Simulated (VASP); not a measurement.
# Te2Mo in VASP: single point with r2SCAN

Aim: the single point of Te2Mo with r2SCAN.

Everything below comes from runs of VASP 6.6.1. Logs are shortened: lines on timing, memory, paths and dates and some standing lists are left out, and cuts for length are marked.

### Step 1. The cell of the first run

The cell holds a slab with vacuum, 3 atoms: a = 3.597 Å, b = 3.597 Å, c = 31.534 Å, α = 90.00°, β = 90.00°, γ = 120.00°.

### Step 2. Single point, r2SCAN, non-collinear spin, zero start, spin-orbit coupling (strain +1.0%)

File POSCAR:

```
Te2Mo
1.0
    3.5969747710      0.0000000000      0.0000000000
   -1.7984873855      3.1150715285      0.0000000000
    0.0000000000      0.0000000000     31.5341825584
Mo Te
1 2
Direct
    0.3333333333      0.6666666667      0.2854045759
    0.6666666667      0.3333333333      0.3417414116
    0.6666666667      0.3333333333      0.2290677403
```

File INCAR.step1:

```
PREC     = Accurate       # precision mode
ENCUT    = 520            # plane-wave cutoff, eV
ISMEAR   = -1             # smearing method
SIGMA    = 0.02           # smearing width, eV
LREAL    = False          # projectors in reciprocal space
LASPH    = True           # aspherical terms in the spheres
NELM     = 150            # most SCF steps
MAGMOM   = 0 0 0 0 0 0 0 0 0 # initial moments
LSORBIT  = True           # spin-orbit coupling
GGA_COMPAT= False        
LMAXMIX  = 4              # l up to which the mixer works
LDIPOL   = True         
IDIPOL   = 3            
DIPOL    = 0.5 0.5 0.285
NBANDS   = 39             # bands
GGA      = PE             # functional
ALGO     = Normal         # electronic algorithm
EDIFF    = 1E-4           # SCF threshold, eV
LWAVE    = True           # write WAVECAR
LCHARG   = False          # write CHGCAR
KPAR     = 4
```

File INCAR.step2:

```
PREC     = Accurate       # precision mode
ENCUT    = 520            # plane-wave cutoff, eV
EDIFF    = 1E-6           # SCF threshold, eV
ISMEAR   = -1             # smearing method
SIGMA    = 0.02           # smearing width, eV
LREAL    = False          # projectors in reciprocal space
LASPH    = True           # aspherical terms in the spheres
NELM     = 150            # most SCF steps
ALGO     = Normal         # electronic algorithm
ISIF     = 2              # what is computed and relaxed
LWAVE    = False          # write WAVECAR
LCHARG   = False          # write CHGCAR
MAGMOM   = 0 0 0 0 0 0 0 0 0 # initial moments
LORBIT   = 11             # projections on sites
LSORBIT  = True           # spin-orbit coupling
GGA_COMPAT= False        
LORBMOM  = True         
LMAXMIX  = 4              # l up to which the mixer works
LDIPOL   = True         
IDIPOL   = 3            
DIPOL    = 0.5 0.5 0.285
METAGGA  = R2SCAN         # meta-GGA
LMIXTAU  = True         
NBANDS   = 39             # bands
ISTART   = 1            
KPAR     = 4
```

File KPOINTS:

```
Automatic mesh
0
Gamma
  12 12 1
```

Potentials or basis: VASP PAW PBE potentials, release 64 (Mo_sv, Te).

The run is started by

```bash
> cat potpaw_PBE.64/Mo_sv/POTCAR potpaw_PBE.64/Te/POTCAR > POTCAR
> cp INCAR.step1 INCAR
> mpirun -np 4 vasp_ncl > vasp.out
> cp INCAR.step2 INCAR
> mpirun -np 4 vasp_ncl > vasp.out
```

OUTCAR:

```text
PREC = Accurate
   ENCUT = 520
   EDIFF = 1E-6
   ISMEAR = -1
   LREAL = False
   LASPH = True
   NELM = 150
   ISIF = 2
   LORBIT = 11
   LSORBIT = True
   METAGGA = R2SCAN
   ISTART = 1

 ion  position               nearest neighbor table
   1  0.333  0.667  0.285-   3 2.73   3 2.73   3 2.73   2 2.73   2 2.73   2 2.73
   2  0.667  0.333  0.342-   1 2.73   1 2.73   1 2.73   3 3.55
   3  0.667  0.333  0.229-   1 2.73   1 2.73   1 2.73   2 3.55

  LATTYP: Found a hexagonal cell.
 ALAT       =     3.5969747710
 C/A-ratio  =     8.7668623124

  Lattice vectors:

 A1 = (   3.5969747710,   0.0000000000,   0.0000000000)
 A2 = (  -1.7984873855,   3.1150715285,   0.0000000000)
 A3 = (   0.0000000000,   0.0000000000,  31.5341825584)

Analysis of symmetry for initial positions (statically):
=====================================================================
 Subroutine PRICEL returns:
 Original cell was already a primitive cell.

 Routine SETGRP: Setting up the symmetry group for a
 hexagonal supercell.

 Subroutine GETGRP returns: Found 12 space group operations
 (whereof  6 operations were pure point group operations)
 out of a pool of 24 trial point group operations.

The static configuration has the point symmetry C_3v.
 The point group associated with its full space group is D_3h.

Analysis of symmetry for dynamics (positions and initial velocities):
=====================================================================
 Subroutine PRICEL returns:
 Original cell was already a primitive cell.

 Routine SETGRP: Setting up the symmetry group for a
 hexagonal supercell.

 Subroutine GETGRP returns: Found 12 space group operations
 (whereof  6 operations were pure point group operations)
 out of a pool of 24 trial point group operations.

The dynamic configuration has the point symmetry C_3v.
 The point group associated with its full space group is D_3h.

Analysis of structural, dynamic, and magnetic symmetry:
=====================================================================
 Subroutine PRICEL returns:
 Original cell was already a primitive cell.

 Routine SETGRP: Setting up the symmetry group for a
 hexagonal supercell.

 Subroutine GETGRP returns: Found 12 space group operations
 (whereof  6 operations were pure point group operations)
 out of a pool of 24 trial point group operations.

The overall configuration has the point symmetry C_3v.
 The point group associated with its full space group is D_3h.

 Subroutine INISYM returns: Found 12 space group operations
 (whereof  6 operations are pure point group operations),
 and found     1 'primitive' translations

----------------------------------------------------------------------------------------

                                     Primitive cell

  volume of cell :     353.3353

  direct lattice vectors                    reciprocal lattice vectors
     3.596974771  0.000000000  0.000000000     0.278011402  0.160509958  0.000000000
    -1.798487386  3.115071529  0.000000000     0.000000000  0.321019916  0.000000000
     0.000000000  0.000000000 31.534182558     0.000000000  0.000000000  0.031711620

  length of vectors
     3.596974771  3.596974771 31.534182558     0.321019916  0.321019916  0.031711620

  position of ions in fractional coordinates (direct lattice)
     0.333333333  0.666666667  0.285404576
     0.666666667  0.333333333  0.341741412
     0.666666667  0.333333333  0.229067740

  ion indices of the primitive-cell ions
   primitive index   ion index
                 1           1
                 2           2
                 3           3

----------------------------------------------------------------------------------------

 KPOINTS: Automatic mesh

Automatic generation of k-mesh.
 Grid dimensions read from file:
 generate k-points for:   12   12    1

 Generating k-lattice:

[... 106 lines left out ...]

 Free energy of the ion-electron system (eV)
  ---------------------------------------------------
  ext. energy  EPLUGINS =         0.00000000
  ---------------------------------------------------
  free energy    TOTEN  =       -78.04964632 eV

  energy without entropy =      -78.04964632  energy(sigma->0) =      -78.04964632

 E-fermi :  -1.7397     XC(G=0):  -2.6260

 val. band max:       -2.2278704818   @ k =   0.3333   0.3333   0.0000
 cond. band min:      -1.3188938825   @ k =   0.3333   0.3333   0.0000
 fundamental gap:      0.9089765993
 Fermi energy:        -1.7396650226

 k-point     1 :       0.0000    0.0000    0.0000
  band No.  band energies     occupation
      1     -64.9878      1.00000
      2     -64.9878      1.00000
      3     -39.9766      1.00000
      4     -39.9766      1.00000
      5     -37.5782      1.00000
      6     -37.5782      1.00000
[... 973 lines left out ...]
     37       4.4614      0.00000
     38       4.4963      0.00000

 [... further k-points ...]

 [bands above 38 left out]

------------------------ aborting loop because EDIFF is reached ----------------------------------------

 vacuum level on the upper side and lower side of the slab       (xc-potential included)        -0.020        -0.020

  FORCE on cell =-STRESS in cart. coord.  units (eV):
  Direction    XX          YY          ZZ          XY          YZ          ZX
  --------------------------------------------------------------------------------------
  -------------------------------------------------------------------------------------
  Total       -0.6375730     -0.6375730      0.1318846     -0.0000000      0.0000000      0.0000000
  in kB       -2.8910361     -2.8910361      0.5980228     -0.0000000      0.0000000      0.0000000
  external PRESSURE =      -1.7280165 kB  Pullay stress =       0.0000000 kB

 VOLUME and BASIS-vectors are now :
 -----------------------------------------------------------------------------
  energy-cutoff  :      520.00
  volume of cell :      353.34
      direct lattice vectors                 reciprocal lattice vectors
     3.596974771  0.000000000  0.000000000     0.278011402  0.160509958  0.000000000
    -1.798487386  3.115071529  0.000000000     0.000000000  0.321019916  0.000000000
     0.000000000  0.000000000 31.534182558     0.000000000  0.000000000  0.031711620

 POSITION                                       TOTAL-FORCE (eV/Angst)
 -----------------------------------------------------------------------------------
     -0.00000      2.07671      9.00000        -0.000000     -0.000000      0.000000
      1.79849      1.03836     10.77654         0.000000      0.000000      0.040335
      1.79849      1.03836      7.22346         0.000000      0.000000     -0.040335
 -----------------------------------------------------------------------------------
    total drift:                               -0.000000      0.000000     -0.000012

  FREE ENERGIE OF THE ION-ELECTRON SYSTEM (eV)
  ---------------------------------------------------
  free  energy   TOTEN  =       -78.0496463226 eV

  energy  without entropy=      -78.0496463226  energy(sigma->0) =      -78.04964632

 vacuum level on the upper side and lower side of the slab         2.732         2.732

 orbital moment (x)

 # of ion     p       d       tot
 ----------------------------------------
  1         0.000  -0.000  -0.000
  2        -0.000  -0.000  -0.000
  3         0.000   0.000   0.000
 ----------------------------------------
            0.000   0.000   0.000

 orbital moment (y)

 # of ion     p       d       tot
 ----------------------------------------
  1         0.000   0.000   0.000
  2         0.000  -0.000   0.000
  3        -0.000   0.000  -0.000
 ----------------------------------------
            0.000  -0.000   0.000

 orbital moment (z)

 # of ion     p       d       tot
 ----------------------------------------
  1         0.000   0.000   0.000
  2         0.000   0.000   0.000
  3         0.000  -0.000  -0.000
 ----------------------------------------
            0.000  -0.000  -0.000

 Spin-Orbit-Coupling matrix elements

 Ion:    1  E_soc:     -0.1977443
 l=   1
     0.0000000    -0.0293435    -0.0292683
    -0.0293435     0.0000000    -0.0293435
    -0.0292683    -0.0293435     0.0000000
 l=   2
     0.0000000    -0.0005213     0.0000000    -0.0005213    -0.0039435
    -0.0005213     0.0000000    -0.0021737    -0.0005407    -0.0005213
     0.0000000    -0.0021737     0.0000000    -0.0021737     0.0000000
    -0.0005213    -0.0005407    -0.0021737     0.0000000    -0.0005213
    -0.0039435    -0.0005213     0.0000000    -0.0005213     0.0000000
 l=   3
     0.0000000     0.0000000     0.0000000     0.0000000     0.0000000     0.0000000     0.0000000
     0.0000000     0.0000000     0.0000000     0.0000000     0.0000000     0.0000000     0.0000000
     0.0000000     0.0000000     0.0000000     0.0000000     0.0000000     0.0000000     0.0000000
     0.0000000     0.0000000     0.0000000     0.0000000     0.0000000     0.0000000     0.0000000
[... 29 lines left out ...]
 l=   2
     0.0000000    -0.0000239     0.0000000    -0.0000239    -0.0001389
    -0.0000239     0.0000000    -0.0000845     0.0000293    -0.0000239
     0.0000000    -0.0000845     0.0000000    -0.0000845     0.0000000
    -0.0000239     0.0000293    -0.0000845     0.0000000    -0.0000239
    -0.0001389    -0.0000239     0.0000000    -0.0000239     0.0000000
 l=   3
     0.0000000     0.0000000     0.0000000     0.0000000     0.0000000     0.0000000     0.0000000
     0.0000000     0.0000000     0.0000000     0.0000000     0.0000000     0.0000000     0.0000000
     0.0000000     0.0000000     0.0000000     0.0000000     0.0000000     0.0000000     0.0000000
     0.0000000     0.0000000     0.0000000     0.0000000     0.0000000     0.0000000     0.0000000
     0.0000000     0.0000000     0.0000000     0.0000000     0.0000000     0.0000000     0.0000000
     0.0000000     0.0000000     0.0000000     0.0000000     0.0000000     0.0000000     0.0000000
     0.0000000     0.0000000     0.0000000     0.0000000     0.0000000     0.0000000     0.0000000

 total charge

# of ion       s       p       d       tot
------------------------------------------
    1        2.245   6.144   3.928  12.317
    2        1.388   2.016   0.059   3.464
    3        1.388   2.016   0.059   3.464
--------------------------------------------------
tot          5.021  10.177   4.046  19.244

 magnetization (x)

# of ion       s       p       d       tot
------------------------------------------
    1        0.000   0.000   0.000   0.000
    2        0.000   0.000   0.000   0.000
    3        0.000  -0.000  -0.000  -0.000
--------------------------------------------------
tot          0.000  -0.000   0.000  -0.000

 magnetization (y)

# of ion       s       p       d       tot
------------------------------------------
    1        0.000   0.000   0.000   0.000
    2        0.000   0.000   0.000   0.000
    3        0.000  -0.000   0.000  -0.000
--------------------------------------------------
tot          0.000   0.000   0.000   0.000

 magnetization (z)

# of ion       s       p       d       tot
------------------------------------------
    1        0.000  -0.000   0.000  -0.000
    2       -0.000  -0.000   0.000  -0.000
    3        0.000   0.000  -0.000   0.000
--------------------------------------------------
tot          0.000  -0.000   0.000  -0.000
```

Wall time 83 min (4 MPI ranks of Oxide Virtual Turin-like, shared host); peak memory 2.1 GiB.

Results:

* Free energy: -78.0496 eV
* Largest force: 0.040 eV/Å
* Net moment: 0.00 μB per cell
* Valence electrons inside the program's atomic spheres: Mo 12.32; Te 3.46

Forces in eV/Å, atoms in the order of the input:
```
Mo   0.000  0.000  0.000
Te   0.000  0.000  0.040
Te   0.000  0.000 -0.040
```

Moments on the atoms (μB; x, y, z):
```
Mo  0.00 0.00 0.00
Te  0.00 0.00 0.00
Te  0.00 0.00 0.00
```

Caveat: the cell differs from its parent crystal (strain +1.0%); the PAW data sets were made with another functional, which shifts forces and pressure a little.
